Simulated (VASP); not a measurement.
# Si2W (MoSi2 type) (I4/mmm) in VASP: notebook, part 3 of 3

VASP 6.6.1. The steps go on from the part before.

### Step 4. Single point, PBE (10.94 Å³/atom)

This run uses another cell than the first one, of 10.94 Å³/atom.

Input file INCAR:

```
PREC = Accurate ; ENCUT = 520
EDIFF = 1E-6 ; ISMEAR = -1
SIGMA = 0.05 ; LREAL = F
LASPH = T ; NELM = 100
ALGO = Normal ; ISIF = 2
LWAVE = F ; LCHARG = T
GGA = PE ; LELF = T
LVHAR = T ; NBANDS = 18
```

Input file KPOINTS:

```
regular mesh
0
Gamma
  15 15 15
```

Input file POSCAR:

```
Si2W
1.0
   -1.4987139484      1.4987139484      3.6518215129
    1.4987139484     -1.4987139484      3.6518215129
    1.4987139484      1.4987139484     -3.6518215129
W Si
1 2
Direct
    0.0000000000      0.0000000000      0.0000000000
    0.3345621387      0.3345621387      0.0000000000
   -0.3345621387     -0.3345621387      0.0000000000
```

Potentials or basis: VASP PAW PBE potentials, release 64 (W_sv, Si).

Started as:

```sh
$ cat potpaw_PBE.64/W_sv/POTCAR potpaw_PBE.64/Si/POTCAR > POTCAR
$ mpirun -np 1 vasp_std > vasp.out
```

OUTCAR:

```text
PREC = Accurate
   ENCUT = 520
   EDIFF = 1E-6
   ISMEAR = -1
   LREAL = F
   LASPH = T
   NELM = 100
   ISIF = 2
   GGA = PE

 ion  position               nearest neighbor table
   1  0.000  0.000  0.000-   3 2.44   3 2.44   3 2.44   2 2.44   3 2.44   2 2.44   2 2.44   2 2.44
                             2 2.44   3 2.44
   2  0.335  0.335  0.000-   3 2.42   1 2.44   1 2.44   1 2.44   1 2.44   1 2.44   3 2.45   3 2.45
                             3 2.45   3 2.45
   3  0.665  0.665  0.000-   2 2.42   1 2.44   1 2.44   1 2.44   1 2.44   1 2.44   2 2.45   2 2.45
                             2 2.45   2 2.45

  LATTYP: Found a body centered tetragonal cell.
 ALAT       =     2.9974278968
 C/A-ratio  =     2.4366367690

  Lattice vectors:

 A1 = (  -1.4987139484,   1.4987139484,   3.6518215129)
 A2 = (   1.4987139484,  -1.4987139484,   3.6518215129)
 A3 = (   1.4987139484,   1.4987139484,  -3.6518215129)

Analysis of symmetry for initial positions (statically):
=====================================================================
 Subroutine PRICEL returns:
 Original cell was already a primitive cell.

 Routine SETGRP: Setting up the symmetry group for a
[... 169 lines left out ...]
 E-fermi :  15.1947     XC(G=0): -13.5569

 val. band max:       15.1852749409   @ k =  -0.4000  -0.4667   0.4000
 cond. band min:      15.2036277521   @ k =  -0.2667  -0.2667   0.2000
 fundamental gap:      0.0183528112
 Fermi energy:        15.1946851521

 k-point     1 :       0.0000    0.0000    0.0000
  band No.  band energies     occupation
      1     -58.1825      2.00000
      2     -22.7110      2.00000
      3     -22.5437      2.00000
      4     -22.5437      2.00000
      5      -0.6941      2.00000
      6       6.8814      2.00000
[... 481 lines left out ...]
      5       0.7715      2.00000
      6       6.7516      2.00000
[... 10 lines left out ...]
     17      22.6614      0.00000
     18      24.1359      0.00000

 [... further k-points ...]

------------------------ aborting loop because EDIFF is reached ----------------------------------------

  FORCE on cell =-STRESS in cart. coord.  units (eV):
  Direction    XX          YY          ZZ          XY          YZ          ZX
  --------------------------------------------------------------------------------------
  -------------------------------------------------------------------------------------
  Total       15.6651301     15.6651301     17.9461345      0.0000000      0.0000000      0.0000000
  in kB      764.9579404    764.9579404    876.3436996      0.0000000      0.0000000      0.0000000
  external PRESSURE =     802.0865268 kB  Pullay stress =       0.0000000 kB

 VOLUME and BASIS-vectors are now :
 -----------------------------------------------------------------------------
  energy-cutoff  :      520.00
  volume of cell :       32.81
      direct lattice vectors                 reciprocal lattice vectors
    -1.498713948  1.498713948  3.651821513     0.000000000  0.333619368  0.136917973
     1.498713948 -1.498713948  3.651821513     0.333619368  0.000000000  0.136917973
     1.498713948  1.498713948 -3.651821513     0.333619368  0.333619368  0.000000000

 POSITION                                       TOTAL-FORCE (eV/Angst)
 -----------------------------------------------------------------------------------
      0.00000      0.00000      0.00000         0.000000      0.000000      0.000000
      0.00000      0.00000      2.44352         0.000000      0.000000     -0.734929
      0.00000      0.00000      4.86012        -0.000000     -0.000000      0.734929
 -----------------------------------------------------------------------------------
    total drift:                                0.000000     -0.000000     -0.000000

  FREE ENERGIE OF THE ION-ELECTRON SYSTEM (eV)
  ---------------------------------------------------
  free  energy   TOTEN  =       -23.1213107820 eV

  energy  without entropy=      -23.1193141243  energy(sigma->0) =      -23.12031245
```

OSZICAR:

```text
N       E                     dE             d eps       ncg     rms          rms(c)
DAV:   1     0.138896757680E+03    0.13890E+03   -0.11009E+04 10376   0.127E+03
DAV:   2    -0.193002847487E+02   -0.15820E+03   -0.15418E+03 11866   0.337E+02
DAV:   3    -0.238066288405E+02   -0.45063E+01   -0.44617E+01 12750   0.513E+01
DAV:   4    -0.238394000618E+02   -0.32771E-01   -0.32746E-01 12208   0.460E+00
DAV:   5    -0.238396761839E+02   -0.27612E-03   -0.27611E-03 12104   0.448E-01    0.383E+01
DAV:   6    -0.232357487894E+02    0.60393E+00   -0.17516E+00 11400   0.109E+01    0.164E+01
DAV:   7    -0.231341092382E+02    0.10164E+00   -0.82043E-02 11456   0.215E+00    0.491E+00
DAV:   8    -0.231217125640E+02    0.12397E-01   -0.10710E-02 12120   0.774E-01    0.339E-01
DAV:   9    -0.231213729525E+02    0.33961E-03   -0.58023E-04 12064   0.197E-01    0.181E-01
DAV:  10    -0.231213115969E+02    0.61356E-04   -0.13127E-04 12124   0.943E-02    0.609E-02
DAV:  11    -0.231213103037E+02    0.12932E-05   -0.12611E-05 11586   0.249E-02    0.159E-02
DAV:  12    -0.231213107820E+02   -0.47830E-06   -0.38521E-07  6022   0.500E-03
   1 F= -.23121311E+02 E0= -.23120312E+02  d E =-.199666E-02
```

It took 1.8 min on 1 thread of AMD EPYC 9R45 (Zen 5), shared host; peak memory 0.27 GiB.

Results:

```
Free energy            : -23.1213 eV
Pressure               : 80.2 GPa
Largest force          : 0.735 eV/Å
Band gap on the k mesh : zero (bands 11 and 12 overlap by 1.60 eV)
```

Forces on the atoms (eV/Å):
```
W    0.000  0.000  0.000
Si   0.000  0.000 -0.735
Si   0.000  0.000  0.735
```

Stress tensor (GPa, compression positive):
```
76.50  0.00  0.00
 0.00 76.50  0.00
 0.00  0.00 87.63
```

Caveat: the stress differs along the axes, from 76 to 88 GPa; spin-orbit coupling is left out, which moves the levels of the heavy elements.

### Step 5. Single point, PBE

This run uses another cell than the first one, of 13.67 Å³/atom.

Input file INCAR:

```
  PREC = Accurate
  ENCUT = 520
  EDIFF = 1E-7
  ISMEAR = -1
  SIGMA = 0.05
  LREAL = F
  LASPH = T
  NELM = 80
  ALGO = Normal
  ISIF = 2
  LWAVE = F
  LCHARG = F
  GGA = PE
  NBANDS = 18
```

Input file KPOINTS:

```
Automatic mesh
0
Gamma
  15 15 15
```

Input file POSCAR:

```
Si2W
1.0
   -1.6144406604      1.6144406604      3.9338054746
    1.6144406604     -1.6144406604      3.9338054746
    1.6144406604      1.6144406604     -3.9338054746
W Si
1 2
Direct
    0.0000000000      0.0000000000      0.0000000000
    0.3345621387      0.3345621387      0.0000000000
   -0.3345621387     -0.3345621387      0.0000000000
```

Started as:

```sh
$ cat potpaw_PBE.64/W_sv/POTCAR potpaw_PBE.64/Si/POTCAR > POTCAR
$ mpirun -np 1 vasp_std > vasp.out
```

It took 3.3 min on 1 thread of AMD EPYC 9R45 (Zen 5), shared host; peak memory 0.33 GiB.

Results (log left out):

- Free energy: -24.8157 eV
- Pressure: 0.1 GPa
- Band gap on the k mesh: zero (bands 11 and 12 overlap by 1.20 eV)

Forces in eV/Å, atoms in the order of the input:
```
W    0.000  0.000  0.000
Si   0.000  0.000 -0.002
Si   0.000  0.000  0.002
```

Stress tensor (GPa, compression positive):
```
0.15 0.00 0.00
0.00 0.15 0.00
0.00 0.00 0.03
```

Levels at points of the mesh, in eV from the Fermi level:
```tsv
k point	band 7	band 8	band 9	band 10	band 11	band 12	band 13	band 14	band 15	band 16
(0.00, 0.00, 0.00)	-3.76	-3.25	-2.80	-2.80	0.61	2.65	2.98	3.04	3.04	4.55
```

Caveat: spin-orbit coupling is left out, which moves the levels of the heavy elements.

### Step 6. Relaxation of cell and atoms, PBE, target pressure 80 GPa, at which the enthalpy is minimised

Input file INCAR:

```
PREC     = Accurate       # precision mode
ENCUT    = 600            # plane-wave cutoff, eV
EDIFF    = 1E-6           # SCF threshold, eV
ISMEAR   = -1             # smearing method
SIGMA    = 0.05           # smearing width, eV
LREAL    = F              # projectors in reciprocal space
LASPH    = T              # aspherical terms in the spheres
NELM     = 80             # most SCF steps
ALGO     = Normal         # electronic algorithm
ISIF     = 3              # what is computed and relaxed
LWAVE    = F              # write WAVECAR
LCHARG   = F              # write CHGCAR
GGA      = PE             # functional
IBRION   = 2              # ionic algorithm
NSW      = 32             # ionic steps
EDIFFG   = -0.005         # ionic threshold
PSTRESS  = 800.0
```

KPOINTS is that of step 5.

Input file POSCAR:

```
Si2W
1.0
   -1.4875723240      1.4875723240      3.6947238745
    1.4875723240     -1.4875723240      3.6947238745
    1.4875723240      1.4875723240     -3.6947238745
W Si
1 2
Direct
    0.0000000000      0.0000000000      0.0000000000
    0.3313515305      0.3313515305      0.0000000000
   -0.3313515305     -0.3313515305      0.0000000000
```

Potentials or basis: VASP PAW PBE potentials, release 64 (W_sv, Si).

Started as:

```sh
$ cat potpaw_PBE.64/W_sv/POTCAR potpaw_PBE.64/Si/POTCAR > POTCAR
$ mpirun -np 1 vasp_std > vasp.out
```

It took 9.1 min on 1 thread of AMD EPYC 9R45 (Zen 5), shared host; peak memory 0.31 GiB.

The run converged. Its results:

```yaml
Free_energy: -23.1151 eV
Relaxed_volume: 10.91 Å³/atom
Relaxed_cell: a = 4.252 Å, b = 4.252 Å, c = 4.252 Å, α = 139.03°, β = 139.03°, γ = 59.33°
Space_group_after_relaxing_to_0.1_Å: I4/mmm (No. 139)
Energy_change_on_relaxing_the_run_minimises_the_enthalpy: -5.0 meV/atom
Ionic_steps: 8
Pressure_after_relaxing: 80.0 GPa
Band_gap_on_the_k_mesh: zero (bands 11 and 12 overlap by 1.81 eV)
```

The path:
| step | energy change (eV) | largest force (eV/Å) | pressure (GPa) | volume (Å³) |
| --- | --- | --- | --- | --- |
| 1 | 0.0000 | 0.0120 | 80.46 | 32.70 |
| 2 | -0.0738 | 0.0224 | 78.10 | 32.85 |
| 3 | -0.0147 | 0.0052 | 79.99 | 32.73 |
| 4 | -0.0150 | 0.0050 | 80.00 | 32.73 |
| 5 | -0.0446 | 0.0087 | 79.04 | 32.79 |
| 6 | -0.0155 | 0.0044 | 79.97 | 32.73 |
| 7 | -0.0146 | 0.0041 | 80.01 | 32.73 |
| 8 | -0.0151 | 0.0003 | 80.00 | 32.73 |

Final structure:
```yaml
crystal:
  lattice:
    - [-1.48817, 1.48817, 3.69515]
    - [1.48817, -1.48817, 3.69515]
    - [1.48817, 1.48817, -3.69515]
  atoms:
    - { symbol: W, position: [0.00000, 0.00000, 0.00000] }
    - { symbol: Si, position: [0.33132, 0.33132, 0.00000] }
    - { symbol: Si, position: [0.66868, 0.66868, 0.00000] }
```

Levels at points of the mesh, in eV from the Fermi level:
| k point | band 9 | band 10 | band 11 | band 12 | band 13 | band 14 |
| --- | --- | --- | --- | --- | --- | --- |
| (0.00, 0.00, 0.00) | -3.49 | -3.49 | 0.98 | 1.90 | 4.08 | 4.08 |

Caveat: the cell is relaxed towards a set pressure, so the run minimises the enthalpy, not the energy; spin-orbit coupling is left out, which moves the levels of the heavy elements.

### Step 7. Overview

```csv
task,cell,cutoff (eV),gap on the mesh (eV),pressure (GPa),largest force (eV/Å)
single point,"a = 4.252 Å, angles 139.0, 139.0, 59.3°, 3 atoms, atomic positions A",520,none,80.4,0.01
single point,"a = 4.250 Å, angles 139.0, 139.0, 59.3°, 3 atoms, atomic positions A",520,none,80.9,0.02
single point,"a = 4.222 Å, angles 138.4, 138.4, 60.3°, 3 atoms, atomic positions B",520,none,80.2,0.73
single point,"a = 4.548 Å, angles 138.4, 138.4, 60.3°, 3 atoms, atomic positions B",520,none,0.1,-
relaxation of cell and atoms,"relaxed to 80 GPa from a = 4.252 Å, angles 139.0, 139.0, 59.3°, 3 atoms, atomic positions A",600,none,80.0,-
```

Alike in all rows: level PBE; potentials or basis VASP PAW PBE potentials, release 64 (W_sv, Si); no spin polarisation; k mesh 15 × 15 × 15; smearing fermi-dirac 0.05 eV.

Caveats: spin-orbit coupling is left out, which moves the levels of the heavy elements; the cell stands under pressure (at least some runs); the stress differs along the axes, from 76 to 88 GPa (at least some runs); the cell is relaxed towards a set pressure, so the run minimises the enthalpy, not the energy (at least some runs).

Absolute energies hang on the potentials; compare differences alone.

The gap in the log of VASP goes by the Fermi energy; the results here count the filled bands.